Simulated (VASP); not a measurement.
Input of a VASP 6.6.1 run:

The input POSCAR:

```
Cr
1.0
    4.0301982455      0.0000000000      0.0000000000
   -2.0150991227      3.4902540629      0.0000000000
    0.0000000000      0.0000000000      2.1745769650
Cr
3
Direct
    0.0000000000      1.0000000000      0.0000000000
    0.3333333333      0.6666666667      0.5000000000
    0.6666666667      0.3333333333      0.5000000000
```

The input INCAR.step1:

```
SYSTEM = Cr
PREC = Accurate ; ENCUT = 770
ISMEAR = -1 ; SIGMA = 0.1
LREAL = .FALSE. ; LASPH = .TRUE.
NELM = 120 ; NBANDS = 28
GGA = PE ; ALGO = Normal
EDIFF = 1E-5 ; LWAVE = .TRUE.
LCHARG = .FALSE. ; GGA_COMPAT = .FALSE.
```

The input INCAR.step2:

```
SYSTEM = Cr
PREC = Accurate ; ENCUT = 770
EDIFF = 1E-6 ; ISMEAR = -1
SIGMA = 0.1 ; LREAL = .FALSE.
LASPH = .TRUE. ; NELM = 120
ALGO = Normal ; ISIF = 2
LWAVE = .FALSE. ; LCHARG = .FALSE.
METAGGA = R2SCAN ; LMIXTAU = .TRUE.
NBANDS = 28 ; ISTART = 1
GGA_COMPAT = .FALSE.
```

File KPOINTS:

```
Automatic mesh
0
G
  10 10 15
  0 0 0
```

Potentials or basis: VASP PAW PBE potentials, release 64 (Cr_sv).

Command:

```sh
$ cat potpaw_PBE.64/Cr_sv/POTCAR > POTCAR
$ cp INCAR.step1 INCAR
$ mpirun -np 1 vasp_std > vasp.out
$ cp INCAR.step2 INCAR
$ mpirun -np 1 vasp_std > vasp.out
```

Task: Estimate the pressure.

Result: 41.5 GPa.

Task: Predict the band gap on the k mesh.

Result: Zero (bands 21 and 22 overlap by 0.98 eV).

Stress tensor (GPa, compression positive):
```
40.38  0.00  0.00
 0.00 40.38  0.00
 0.00  0.00 43.63
```

Caveat: the cell stands under pressure; the PAW data sets were made with another functional, which shifts forces and pressure a little; the run has no spin polarisation. Spin polarisation is off, so any magnetic state and its effect on volume and gap are missing.

Timing: the r2SCAN single point behind this (3 atoms in its input) took 7.9 min of wall time on one MPI rank of Intel Xeon Platinum 8259CL (Skylake/Cascade Lake). The host was shared, so the time is rough.
